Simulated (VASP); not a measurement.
Write the native input for VASP 6.6.1 that does the following.

```
Task                   : single point
Functional             : PBE
Dispersion             : D4
Potentials or basis    : VASP PAW PBE potentials, release 64 (I, Mg)
Cutoff                 : 520 eV
k mesh                 : 12 × 12 × 1
Occupations            : gaussian, width 0.03 eV
Spin                   : no spin polarisation
Dipole correction      : yes
Further INCAR settings : ALGO = Normal; EDIFF = 1e-06; NBANDS = 15; NELMDL = -8
```

The structure of MgI2 lies in POSCAR:

```
MgI2
1.0
    4.1362846818      0.0000000000      0.0000000000
   -2.0681423409      3.5821276117      0.0000000000
    0.0000000000      0.0000000000     30.5999999982
I Mg
2 1
Direct
    0.3333333333      0.6666666667      0.2295063896
    0.6666666667      0.3333333333      0.3391210614
    0.0000000000      0.0000000000      0.2843137255
```

The input as run:

INCAR

```
PREC = Accurate ; ENCUT = 520
EDIFF = 1E-6 ; ISMEAR = 0
SIGMA = 0.03 ; LREAL = False
LASPH = True ; NELM = 120
ALGO = Normal ; ISIF = 2
LWAVE = False ; LCHARG = False
LDIPOL = True ; IDIPOL = 3
DIPOL = 0.5 0.5 0.284 ; GGA = PE
IVDW = 13 ; NBANDS = 15
GGA_COMPAT = False ; NELMDL = -8
```

KPOINTS

```
regular mesh
0
Gamma
  12 12 1
```

Potentials or basis: VASP PAW PBE potentials, release 64 (I, Mg).

Launch:

```sh
$ cat potpaw_PBE.64/I/POTCAR potpaw_PBE.64/Mg/POTCAR > POTCAR
$ mpirun -np 1 vasp_std > vasp.out
```

It gave:

```json
{
  "Largest force": "0.012 eV/Å",
  "Band gap on the k mesh": "3.63 eV (least direct gap 4.08 eV)",
  "Dispersion energy per atom": "-0.229 eV"
}
```

Caveat: spin-orbit coupling is left out, which moves the levels of the heavy elements.

It took 4.5 min on 1 thread of Intel Xeon 8481C, with other jobs on the host, peak memory 0.58 GiB.
